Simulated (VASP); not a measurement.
# Te2W in VASP: notebook

Te2W is run at these levels: PBE+D3(BJ); tasks: single point.

Everything below comes from runs of VASP 6.6.1. Logs are shortened: lines on timing, memory, paths and dates and some standing lists are left out, and cuts for length are marked.

### 1 The cell of the first run

The cell holds a slab with vacuum, 3 atoms: a = 3.393 Å, b = 3.393 Å, c = 32.000 Å, α = 90.00°, β = 90.00°, γ = 120.00°.

### 2 Single point, PBE+D3(BJ)

The input, INCAR:

```
SYSTEM = Te2W
PREC = Accurate
ENCUT = 400
EDIFF = 1E-6
ISMEAR = 0
SIGMA = 0.02
LREAL = .False.
LASPH = .True.
NELM = 120
ALGO = Normal
ISIF = 2
LWAVE = .False.
LCHARG = .False.
LDIPOL = .True.
IDIPOL = 3
DIPOL = 0.5 0.5 0.500
GGA = PE
IVDW = 12
NBANDS = 20
GGA_COMPAT = .False.
NELMDL = -8
```

The input, KPOINTS:

```
regular mesh
0
Gamma
  9 9 1
  0 0 0
```

The input, POSCAR:

```
Te2W
1.0
    3.3930000000      0.0000000000      0.0000000000
   -1.6965000000      2.9384241951      0.0000000000
    0.0000000000      0.0000000000     32.0000000000
W Te
1 2
Direct
    0.0000000000      0.0000000000      0.5000000000
    0.3333333333      0.6666666667      0.5532968750
    0.3333333333      0.6666666667      0.4467031250
```

Potentials or basis: VASP PAW PBE potentials, release 64 (W_sv, Te).

On the command line:

```sh
cat potpaw_PBE.64/W_sv/POTCAR potpaw_PBE.64/Te/POTCAR > POTCAR
mpirun -np 1 vasp_std > vasp.out
```

OUTCAR:

```text
SYSTEM = Te2W
   PREC = Accurate
   ENCUT = 400
   EDIFF = 1E-6
   ISMEAR = 0
   LREAL = .False.
   LASPH = .True.
   NELM = 120
   ISIF = 2
   GGA = PE
   IVDW = 12
   NELMDL = -8
 IVDW          = 12

 ion  position               nearest neighbor table
   1  0.000  0.000  0.500-   2 2.60   3 2.60   2 2.60   3 2.60   2 2.60   3 2.60
   2  0.333  0.667  0.553-   1 2.60   1 2.60   1 2.60   3 3.41
   3  0.333  0.667  0.447-   1 2.60   1 2.60   1 2.60   2 3.41

  LATTYP: Found a hexagonal cell.
 ALAT       =     3.3930000000
 C/A-ratio  =     9.4311818450

  Lattice vectors:

 A1 = (   3.3930000000,   0.0000000000,   0.0000000000)
 A2 = (  -1.6965000000,   2.9384241951,   0.0000000000)
 A3 = (   0.0000000000,   0.0000000000,  32.0000000000)

Analysis of symmetry for initial positions (statically):
=====================================================================
 Subroutine PRICEL returns:
 Original cell was already a primitive cell.

 Routine SETGRP: Setting up the symmetry group for a
 hexagonal supercell.

 Subroutine GETGRP returns: Found 12 space group operations
 (whereof 12 operations were pure point group operations)
 out of a pool of 24 trial point group operations.

The static configuration has the point symmetry D_3h.

Analysis of symmetry for dynamics (positions and initial velocities):
=====================================================================
 Subroutine PRICEL returns:
 Original cell was already a primitive cell.

 Routine SETGRP: Setting up the symmetry group for a
 hexagonal supercell.

 Subroutine GETGRP returns: Found 12 space group operations
 (whereof 12 operations were pure point group operations)
 out of a pool of 24 trial point group operations.

The dynamic configuration has the point symmetry D_3h.

 Subroutine INISYM returns: Found 12 space group operations
 (whereof 12 operations are pure point group operations),
 and found     1 'primitive' translations

----------------------------------------------------------------------------------------

                                     Primitive cell

  volume of cell :     319.0423

  direct lattice vectors                    reciprocal lattice vectors
     3.393000000  0.000000000  0.000000000     0.294724433  0.170159231  0.000000000
    -1.696500000  2.938424195  0.000000000     0.000000000  0.340318461  0.000000000
     0.000000000  0.000000000 32.000000000     0.000000000  0.000000000  0.031250000

  length of vectors
     3.393000000  3.393000000 32.000000000     0.340318461  0.340318461  0.031250000

  position of ions in fractional coordinates (direct lattice)
     0.000000000  0.000000000  0.500000000
     0.333333333  0.666666667  0.553296875
     0.333333333  0.666666667  0.446703125

  ion indices of the primitive-cell ions
   primitive index   ion index
                 1           1
                 2           2
                 3           3

----------------------------------------------------------------------------------------

 KPOINTS: regular mesh

Automatic generation of k-mesh.
 Grid dimensions read from file:
 generate k-points for:    9    9    1

 Generating k-lattice:

  Cartesian coordinates                     Fractional coordinates (reciprocal lattice)
     0.032747159  0.018906581  0.000000000     0.111111111 -0.000000000  0.000000000
     0.000000000  0.037813162  0.000000000     0.000000000  0.111111111  0.000000000
     0.000000000  0.000000000  0.031250000     0.000000000  0.000000000  1.000000000

  Length of vectors
     0.037813162  0.037813162  0.031250000

  Shift w.r.t. Gamma in fractional coordinates (k-lattice)
     0.000000000  0.000000000  0.000000000

 Subroutine IBZKPT returns following result:
 ===========================================

 Found     12 irreducible k-points:

 Following reciprocal coordinates:
            Coordinates               Weight
  0.000000  0.000000  0.000000      1.000000
  0.111111 -0.000000  0.000000      6.000000
  0.222222 -0.000000  0.000000      6.000000
  0.333333 -0.000000  0.000000      6.000000
  0.444444 -0.000000  0.000000      6.000000
  0.111111  0.111111  0.000000      6.000000
  0.222222  0.111111  0.000000     12.000000
  0.333333  0.111111  0.000000     12.000000
  0.444444  0.111111  0.000000      6.000000
  0.222222  0.222222  0.000000      6.000000
  0.333333  0.222222  0.000000     12.000000
  0.333333  0.333333  0.000000      2.000000
   k-points           NKPTS =     12   k-points in BZ     NKDIM =     12   number of bands    NBANDS=     20
   number of dos      NEDOS =    301   number of ions     NIONS =      3
   total plane-waves  NPLWV = 120960
   dimension x,y,z NGX =    24 NGY =   24 NGZ =  210
   dimension x,y,z NGXF=    48 NGYF=   48 NGZF=  420
   ions per type =               1   2
   NGX,Y,Z   is equivalent  to a cutoff of  11.76, 11.76, 10.91 a.u.
   NGXF,Y,Z  is equivalent  to a cutoff of  23.52, 23.52, 21.82 a.u.
 SYSTEM =  Te2W
   PREC   = accura    normal or accurate (medium, high low for compatibility)
   ISTART =      0    job   : 0-new  1-cont  2-samecut
   ICHARG =      2    charge: 1-file 2-atom 10-const
   ISPIN  =      1    spin polarized calculation?
   LNONCOLLINEAR =      F non collinear calculations
   LSORBIT =      F    spin-orbit coupling
   LASPH  =      T    aspherical Exc in radial PAW
   ENCUT  =  400.0 eV  29.40 Ry    5.42 a.u.   5.53  5.53 52.18*2*pi/ulx,y,z
   NELM   =    120;   NELMIN=  2; NELMDL= -8     # of ELM steps
   EDIFF  = 0.1E-05   stopping-criterion for ELM
   LREAL  =      F    real-space projection
   EDIFFG = 0.1E-04   stopping-criterion for IOM
   NSW    =      0    number of steps for IOM
   IBRION =     -1    ionic relax: 0-MD 1-quasi-New 2-CG
   NFREE  =      0    steps in history (QN), initial steepest desc. (CG)
   ISIF   =      2    stress and relaxation
   ISYM   =      2    0-nonsym 1-usesym 2-fastsym
   POTIM  = 0.5000    time-step for ionic-motion
   TEBEG  =    0.0;   TEEND  =   0.0 temperature during run
   PSTRESS=    0.0 pullay stress
   NELECT =      26.0000    total number of electrons
   NUPDOWN=      -1.0000    fix difference up-down
   EMIN   =  10.00;   EMAX   =-10.00  energy-range for DOS
   EFERMI =   0.00;   METHOD = LEGACY
   ISMEAR =     0;   SIGMA  =   0.02  broadening in eV -4-tet -1-fermi 0-gaus
   EFERMI_NEDOS =   21; number of points for ismear=-14 and -15
   IALGO  =     38    algorithm
   IMIX   =      4    mixing-type and parameters
     AMIX     =   0.40;   BMIX     =  1.00
     AMIX_MAG =   1.60;   BMIX_MAG =  1.00
  volume/ion in A,a.u.               =     106.35       717.67
  Fermi-wavevector in a.u.,A,eV,Ry     =   0.709768  1.341267  6.854218  0.503771
  Thomas-Fermi vector in A             =   1.796438
   LORBIT       =      0    0 simple, 1 ext, 2 COOP (PROOUT), +10 PAW based schemes
   GGA     = PE    functional components
   LHFCALC =     F    Hartree Fock is set to
   AEXX    =    0.0000 exact exchange contribution
   IVDW    =    12    specifies the selected vdW correction
   LEPSILON=     F    determine dielectric tensor
   LRPA    =     F    only Hartree local field effects (RPA)
 non-spin polarized calculation
 Gauss-broadening in eV      SIGMA  =   0.02
  energy-cutoff  :      400.00
  volume of cell :      319.04
 maximum number of plane-waves:      5901
 NGX is ok and might be reduce to    24
   NGX = 11   NGY = 11   NGZ =105

 dipolmoment           0.000000      0.000000      0.000000 electrons x Angstroem

 number of electron      25.9999999 magnetization

 dipolmoment           0.000000      0.000000     -0.000000 electrons x Angstroem

 Free energy of the ion-electron system (eV)
  ---------------------------------------------------
  ext. energy  EPLUGINS =         0.00000000
  ---------------------------------------------------
  free energy    TOTEN  =       -18.72825657 eV

  energy without entropy =      -18.72825657  energy(sigma->0) =      -18.72825657

 E-fermi :  -1.8320     XC(G=0):  -2.7101

 val. band max:       -1.9280029976   @ k =   0.3333   0.3333   0.0000
 cond. band min:      -0.6774013803   @ k =   0.3333   0.3333   0.0000
 fundamental gap:      1.2506016173
 Fermi energy:        -1.8319935989

 k-point     1 :       0.0000    0.0000    0.0000
  band No.  band energies     occupation
      1     -75.4280      2.00000
      2     -39.8033      2.00000
      3     -39.6849      2.00000
      4     -39.6849      2.00000
      5     -15.7865      2.00000
      6     -14.1444      2.00000
[... 12 lines left out ...]
     19       2.5245      0.00000
     20       3.0259      0.00000

 k-point     2 :       0.1111   -0.0000    0.0000
  band No.  band energies     occupation
      1     -75.4272      2.00000
      2     -39.7983      2.00000
      3     -39.7067      2.00000
      4     -39.6899      2.00000
      5     -15.5686      2.00000
      6     -14.0176      2.00000
[... 12 lines left out ...]
     19       2.7578      0.00000
     20       3.2480      0.00000

 k-point     3 :       0.2222   -0.0000    0.0000
  band No.  band energies     occupation
      1     -75.4250      2.00000
      2     -39.7856      2.00000
      3     -39.7615      2.00000
      4     -39.7025      2.00000
      5     -14.9502      2.00000
      6     -13.6587      2.00000
[... 12 lines left out ...]
     19       3.4150      0.00000
     20       3.8799      0.00000

 k-point     4 :       0.3333   -0.0000    0.0000
  band No.  band energies     occupation
      1     -75.4225      2.00000
      2     -39.8230      2.00000
      3     -39.7712      2.00000
      4     -39.7167      2.00000
      5     -14.0588      2.00000
      6     -13.1546      2.00000
[... 12 lines left out ...]
     19       4.1360      0.00000
     20       4.1455      0.00000

 k-point     5 :       0.4444   -0.0000    0.0000
  band No.  band energies     occupation
      1     -75.4209      2.00000
      2     -39.8628      2.00000
      3     -39.7617      2.00000
      4     -39.7260      2.00000
      5     -13.2483      2.00000
      6     -12.7318      2.00000
[... 12 lines left out ...]
     19       4.1219      0.00000
     20       4.8779      0.00000

 k-point     6 :       0.1111    0.1111    0.0000
  band No.  band energies     occupation
      1     -75.4257      2.00000
      2     -39.7895      2.00000
      3     -39.7431      2.00000
      4     -39.7006      2.00000
      5     -15.1498      2.00000
      6     -13.7739      2.00000
[... 12 lines left out ...]
     19       3.2470      0.00000
     20       3.6765      0.00000

 k-point     7 :       0.2222    0.1111    0.0000
  band No.  band energies     occupation
      1     -75.4233      2.00000
      2     -39.7968      2.00000
      3     -39.7759      2.00000
      4     -39.7184      2.00000
      5     -14.3870      2.00000
      6     -13.3347      2.00000
[... 12 lines left out ...]
     19       4.0806      0.00000
     20       4.5217      0.00000

 k-point     8 :       0.3333    0.1111    0.0000
  band No.  band energies     occupation
      1     -75.4213      2.00000
      2     -39.8433      2.00000
      3     -39.7639      2.00000
      4     -39.7343      2.00000
      5     -13.4928      2.00000
      6     -12.8432      2.00000
[... 12 lines left out ...]
     19       4.6952      0.00000
     20       4.8421      0.00000

 k-point     9 :       0.4444    0.1111    0.0000
  band No.  band energies     occupation
      1     -75.4205      2.00000
      2     -39.8615      2.00000
      3     -39.7592      2.00000
      4     -39.7406      2.00000
      5     -13.0183      2.00000
      6     -12.6037      2.00000
[... 12 lines left out ...]
     19       5.3867      0.00000
     20       5.6323      0.00000

 k-point    10 :       0.2222    0.2222    0.0000
  band No.  band energies     occupation
      1     -75.4215      2.00000
      2     -39.8269      2.00000
      3     -39.7648      2.00000
      4     -39.7464      2.00000
      5     -13.5943      2.00000
      6     -12.8868      2.00000
[... 12 lines left out ...]
     19       4.7617      0.00000
     20       4.9724      0.00000

 k-point    11 :       0.3333    0.2222    0.0000
  band No.  band energies     occupation
      1     -75.4202      2.00000
      2     -39.8415      2.00000
      3     -39.7695      2.00000
      4     -39.7575      2.00000
      5     -12.9158      2.00000
      6     -12.5197      2.00000
[... 12 lines left out ...]
     19       4.6450      0.00000
     20       5.4965      0.00000

 k-point    12 :       0.3333    0.3333    0.0000
  band No.  band energies     occupation
      1     -75.4198      2.00000
      2     -39.8256      2.00000
      3     -39.7987      2.00000
      4     -39.7550      2.00000
      5     -12.6647      2.00000
      6     -12.3736      2.00000
[... 12 lines left out ...]
     19       3.7361      0.00000
     20       5.6272      0.00000

------------------------ aborting loop because EDIFF is reached ----------------------------------------

 vacuum level on the upper side and lower side of the slab       (xc-potential included)        -0.006        -0.006

 Edisp (eV)   -1.28366

 E8    (eV) :    -0.6425

  FORCE on cell =-STRESS in cart. coord.  units (eV):
  Direction    XX          YY          ZZ          XY          YZ          ZX
  --------------------------------------------------------------------------------------
  -------------------------------------------------------------------------------------
  Total       7.22372     7.22372    10.61291     0.00000     0.00000     0.00000
  in kB      36.27633    36.27633    53.29626     0.00000     0.00000     0.00000
  external pressure =       41.95 kB  Pullay stress =        0.00 kB

 VOLUME and BASIS-vectors are now :
 -----------------------------------------------------------------------------
  energy-cutoff  :      400.00
  volume of cell :      319.04
      direct lattice vectors                 reciprocal lattice vectors
     3.393000000  0.000000000  0.000000000     0.294724433  0.170159231  0.000000000
    -1.696500000  2.938424195  0.000000000     0.000000000  0.340318461  0.000000000
     0.000000000  0.000000000 32.000000000     0.000000000  0.000000000  0.031250000

 POSITION                                       TOTAL-FORCE (eV/Angst)
 -----------------------------------------------------------------------------------
      0.00000      0.00000     16.00000         0.000000     -0.000000     -0.000000
     -0.00000      1.95895     17.70550        -0.000000     -0.000000      3.117144
     -0.00000      1.95895     14.29450        -0.000000      0.000000     -3.117144
 -----------------------------------------------------------------------------------
    total drift:                                0.000000     -0.000000     -0.000000

  FREE ENERGIE OF THE ION-ELECTRON SYSTEM (eV)
  ---------------------------------------------------
  free  energy   TOTEN  =       -20.0119126029 eV

  energy  without entropy=      -20.0119126029  energy(sigma->0) =      -20.01191260

 vacuum level on the upper side and lower side of the slab         2.969         2.969
```

Run time: 2.4 min. Hardware: 1 thread of Intel Xeon 8481C, shared host; peak memory 0.36 GiB.

What came out:

- Free energy: -20.0119 eV
- Largest force: 3.117 eV/Å
- Band gap on the k mesh: 1.25 eV
- Dispersion energy per atom: -0.428 eV

Forces on the atoms (eV/Å):
```
W    0.000  0.000  0.000
Te   0.000  0.000  3.117
Te   0.000  0.000 -3.117
```

Caveat: spin-orbit coupling is left out, which moves the levels of the heavy elements.

### 3 Single point, PBE+D3(BJ)

This run uses another cell than the first one.

The input, INCAR:

```
ALGO = Normal
DIPOL = 0.5 0.5 0.500
EDIFF = 1E-6
ENCUT = 400
GGA = PE
GGA_COMPAT = F
IDIPOL = 3
ISIF = 2
ISMEAR = 0
IVDW = 12
LASPH = T
LCHARG = F
LDIPOL = T
LREAL = F
LWAVE = F
NBANDS = 20
NELM = 120
NELMDL = -8
PREC = Accurate
SIGMA = 0.02
```

The input, KPOINTS:

```
k-points
0
Gamma
  9 9 1
```

The input, POSCAR:

```
Te2W
1.0
    3.4510000000      0.0000000000      0.0000000000
   -1.7255000000      2.9886536685      0.0000000000
    0.0000000000      0.0000000000     32.0000000000
W Te
1 2
Direct
    0.0000000000      0.0000000000      0.5000000000
    0.3333333333      0.6666666667      0.5557656250
    0.3333333333      0.6666666667      0.4442343750
```

Potentials or basis: VASP PAW PBE potentials, release 64 (W_sv, Te).

On the command line:

```sh
cat potpaw_PBE.64/W_sv/POTCAR potpaw_PBE.64/Te/POTCAR > POTCAR
mpirun -np 1 vasp_std > vasp.out
```

It took 74 s on 1 thread of Intel Xeon (Emerald Rapids), shared host; peak memory 0.36 GiB.

It converged, with:

```yaml
Free_energy: -20.4994 eV
Largest_force: 1.040 eV/Å
Band_gap_on_the_k_mesh: 1.27 eV
Dispersion_energy_per_atom: -0.406 eV
```

Forces in eV/Å, atoms in the order of the input:
```
W    0.000  0.000  0.000
Te   0.000  0.000  1.040
Te   0.000  0.000 -1.040
```

Levels at points of the mesh, in eV from the valence-band top:
| k point | band 11 | band 12 | band 13 | band 14 | band 15 | band 16 |
| --- | --- | --- | --- | --- | --- | --- |
| (0.00, 0.00, 0.00) | -0.86 | -0.86 | -0.65 | 3.47 | 3.47 | 3.82 |

Caveat: spin-orbit coupling is left out, which moves the levels of the heavy elements.

### 4 Single point, PBE+D3(BJ)

This run uses another cell than the first one.

The input, INCAR:

```
SYSTEM = Te2W
PREC = Accurate
ENCUT = 400
EDIFF = 1E-6
ISMEAR = 0
SIGMA = 0.02
LREAL = .FALSE.
LASPH = .TRUE.
NELM = 120
ALGO = Normal
ISIF = 2
LWAVE = .FALSE.
LCHARG = .TRUE.
LDIPOL = .TRUE.
IDIPOL = 3
DIPOL = 0.5 0.5 0.500
GGA = PE
IVDW = 12
LELF = .TRUE.
LVHAR = .TRUE.
LVACPOTAV = .TRUE.
NBANDS = 20
GGA_COMPAT = .FALSE.
NELMDL = -8
```

The input, KPOINTS:

```
Automatic mesh
0
G
  9 9 1
  0 0 0
```

The input, POSCAR:

```
Te2W
1.0
    3.5100000000      0.0000000000      0.0000000000
   -1.7550000000      3.0397491673      0.0000000000
    0.0000000000      0.0000000000     32.0000000000
W Te
1 2
Direct
    0.0000000000      0.0000000000      0.5000000000
    0.3333333333      0.6666666667      0.5607031250
    0.3333333333      0.6666666667      0.4392968750
```

On the command line:

```sh
cat potpaw_PBE.64/W_sv/POTCAR potpaw_PBE.64/Te/POTCAR > POTCAR
mpirun -np 1 vasp_std > vasp.out
```

Run time: 2 min. Hardware: 1 thread of Intel Xeon 8481C, shared host; peak memory 0.35 GiB.

Results (log left out):

```
Free energy                : -20.4038 eV
Largest force              : 1.467 eV/Å
Band gap on the k mesh     : 1.08 eV (least direct gap 1.39 eV)
Dispersion energy per atom : -0.378 eV
```

Forces in eV/Å, atoms in the order of the input:
```
W    0.000  0.000  0.000
Te   0.000  0.000 -1.467
Te   0.000  0.000  1.467
```

Levels at points of the mesh, in eV from the valence-band top:
| k point | band 10 | band 11 | band 12 | band 13 | band 14 | band 15 | band 16 | band 17 |
| --- | --- | --- | --- | --- | --- | --- | --- | --- |
| (0.00, 0.00, 0.00) | -1.36 | -0.88 | -0.56 | -0.56 | 3.05 | 3.05 | 3.18 | 3.18 |

Caveat: spin-orbit coupling is left out, which moves the levels of the heavy elements.

### 5 Summary

```tsv
cell	gap on the mesh (eV)	largest force (eV/Å)
a = 3.393, b = 3.393, c = 32.000 Å, angles 90.0, 90.0, 120.0°, 3 atoms, atomic positions A	1.25	3.12
a = 3.451, b = 3.451, c = 32.000 Å, angles 90.0, 90.0, 120.0°, 3 atoms, atomic positions B	1.27	1.04
a = 3.510, b = 3.510, c = 32.000 Å, angles 90.0, 90.0, 120.0°, 3 atoms, atomic positions C	1.08	1.47
```

Alike in all rows: task single point; level PBE+D3(BJ); potentials or basis VASP PAW PBE potentials, release 64 (W_sv, Te); no spin polarisation; k mesh 9 × 9 × 1; cutoff (eV) 400; smearing gaussian 0.02 eV.

Caveats: spin-orbit coupling is left out, which moves the levels of the heavy elements.

Absolute energies hang on the potentials; compare differences alone.
